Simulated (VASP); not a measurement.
Input of a VASP 6.6.1 run:

File POSCAR:

```
SrVO3
1.0
    3.8398620000      0.0000000000      0.0000000000
    0.0000000000      3.8398620000      0.0000000000
    0.0000000000      0.0000000000      3.8398620000
Sr V O
1 1 3
Direct
    0.5000000000      0.5000000000      0.5000000000
    0.0000000000      0.0000000000      0.0000000000
    0.5000000000      0.0000000000      0.0000000000
    0.0000000000      0.5000000000      0.0000000000
    0.0000000000      0.0000000000      0.5000000000
```

File INCAR.step1:

```
ALGO     = Normal         # electronic algorithm
EDIFF    = 1E-4           # SCF threshold, eV
ENCUT    = 520            # plane-wave cutoff, eV
GGA      = PE             # functional
ISMEAR   = -5             # smearing method
LASPH    = True           # aspherical terms in the spheres
LCHARG   = False          # write CHGCAR
LDAU     = True           # DFT+U
LDAUJ    = 0 0.91 0     
LDAUL    = -1 2 -1        # shell
LDAUTYPE = 1            
LDAUU    = 0 2.47 0       # U, eV
LMAXMIX  = 4              # l up to which the mixer works
LREAL    = False          # projectors in reciprocal space
LWAVE    = True           # write WAVECAR
NBANDS   = 28             # bands
NELM     = 150            # most SCF steps
PREC     = Accurate       # precision mode
SIGMA    = 0.1            # smearing width, eV
```

Contents of INCAR.step2:

```
ALGO     = Normal         # electronic algorithm
EDIFF    = 1E-6           # SCF threshold, eV
ENCUT    = 520            # plane-wave cutoff, eV
ISIF     = 2              # what is computed and relaxed
ISMEAR   = -1             # smearing method
ISTART   = 1            
LASPH    = True           # aspherical terms in the spheres
LCHARG   = False          # write CHGCAR
LDAU     = True           # DFT+U
LDAUJ    = 0 0.91 0     
LDAUL    = -1 2 -1        # shell
LDAUPRINT= 1            
LDAUTYPE = 1            
LDAUU    = 0 2.47 0       # U, eV
LMAXMIX  = 4              # l up to which the mixer works
LMIXTAU  = True         
LORBIT   = 11             # projections on sites
LREAL    = False          # projectors in reciprocal space
LWAVE    = False          # write WAVECAR
METAGGA  = R2SCAN         # meta-GGA
NBANDS   = 28             # bands
NELM     = 150            # most SCF steps
PREC     = Accurate       # precision mode
SIGMA    = 0.1            # smearing width, eV
```

Contents of KPOINTS:

```
k-points
0
Gamma
  9 9 9
```

Potentials or basis: VASP PAW PBE potentials, release 64 (Sr_sv, V_sv, O).

Command:

```bash
$ cat potpaw_PBE.64/Sr_sv/POTCAR potpaw_PBE.64/V_sv/POTCAR potpaw_PBE.64/O/POTCAR > POTCAR
$ cp INCAR.step1 INCAR
$ mpirun -np 1 vasp_std > vasp.out
$ cp INCAR.step2 INCAR
$ mpirun -np 1 vasp_std > vasp.out
```

Question: Estimate the band gap on the k mesh.

Answer: Zero (an odd number of electrons rules out a gap without spin polarisation).

Question: What does it give for the pressure?

Answer: 0.5 GPa.

Eigenvalues of the final occupation matrices:
```tsv
site	spin	trace	eigenvalues
site 2 d	1	1.45	0.28 0.28 0.28 0.30 0.30
site 2 d	2	1.45	0.28 0.28 0.28 0.30 0.30
```

Caveat: the PAW data sets were made with another functional, which shifts forces and pressure a little; an odd number of electrons without spin polarisation forces a metal; a magnetic or distorted state may lie lower; the run has no spin polarisation; U without spin polarisation on a metal has little footing.

The r2SCAN+U single point behind this (5 atoms in its input) needed 2.5 min of wall time on one MPI rank of Intel Xeon Platinum 8488C (Sapphire Rapids). The host was shared with other jobs, which can slow a run.
